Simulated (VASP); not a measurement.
Input of a VASP 6.6.1 run:

Contents of POSCAR:

```
CoSi2
1.0
    0.0000000000      2.6572039227      2.6572039227
    2.6572039227      0.0000000000      2.6572039227
    2.6572039227      2.6572039227      0.0000000000
Co Si
1 2
Direct
    0.0000000000      0.0000000000      0.0000000000
    0.2500000000      0.2500000000      0.2500000000
    0.7500000000      0.7500000000      0.7500000000
```

INCAR.step1

```
SYSTEM = CoSi2
  PREC = Accurate
  ENCUT = 520
  ISMEAR = -1
  SIGMA = 0.05
  LREAL = .False.
  LASPH = .True.
  NELM = 100
  NBANDS = 16
  GGA = PE
  ALGO = Normal
  EDIFF = 1E-4
  LWAVE = .True.
  LCHARG = .False.
```

File INCAR.step2:

```
SYSTEM = CoSi2
  PREC = Accurate
  ENCUT = 520
  EDIFF = 1E-6
  ISMEAR = -1
  SIGMA = 0.05
  LREAL = .False.
  LASPH = .True.
  NELM = 100
  ALGO = Normal
  ISIF = 2
  LWAVE = .False.
  LCHARG = .False.
  METAGGA = R2SCAN
  LMIXTAU = .True.
  NBANDS = 16
  ISTART = 1
```

File KPOINTS:

```
Automatic mesh
0
Gamma
  11 11 11
  0 0 0
```

Potentials or basis: VASP PAW PBE potentials, release 64 (Co, Si).

Launch:

```bash
$ cat potpaw_PBE.64/Co/POTCAR potpaw_PBE.64/Si/POTCAR > POTCAR
$ cp INCAR.step1 INCAR
$ mpirun -np 1 vasp_std > vasp.out
$ cp INCAR.step2 INCAR
$ mpirun -np 1 vasp_std > vasp.out
```

(1) What does it give for the band gap on the k mesh?

(2) Estimate the pressure.

Results:

(1) zero (an odd number of electrons rules out a gap without spin polarisation).

(2) -0.1 GPa.

Caveat: the PAW data sets were made with another functional, which shifts forces and pressure a little; the run has no spin polarisation.

The r2SCAN single point behind this (3 atoms in its input) took 3.3 min of wall time on one MPI rank of Intel Xeon 8259CL. The host was shared with other jobs, which can slow a run.
